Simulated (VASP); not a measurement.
Si, 4 atoms in the cell. It takes space group I4/mmm (No. 139, tetragonal). Conventional cell: a = 6.691 Å, b = 6.691 Å, c = 3.861 Å, α = 90.00°, β = 90.00°, γ = 90.00°. Within 3.1 Å of Si (site symmetry m2m) lie 4 Si at 2.36 to 2.39 Å. 

```yaml
Program: VASP 6.6.1
Task: single point
Functional: PBE
Potentials_or_basis: VASP PAW PBE potentials, release 64 (Si)
Cutoff: 520 eV
k_mesh: 10 × 10 × 10
Occupations: gaussian, width 0.05 eV
Spin: no spin polarisation
Dipole_correction: no
Further_INCAR_settings: ALGO = Normal; EDIFF = 1e-06; NBANDS = 16
```

Potentials or basis: VASP PAW PBE potentials, release 64 (Si).

Command:

```bash
$ cat potpaw_PBE.64/Si/POTCAR > POTCAR
$ mpirun -np 1 vasp_std > vasp.out
```

Hardware: 1 thread of Intel Xeon 6975P-C (shared host).

Task: Estimate the wall time of this run.

Result: It took 2.2 min on 1 thread of Intel Xeon 6975P-C (shared host), peak memory 0.29 GiB. Counts: scf iterations 13, k points 102.
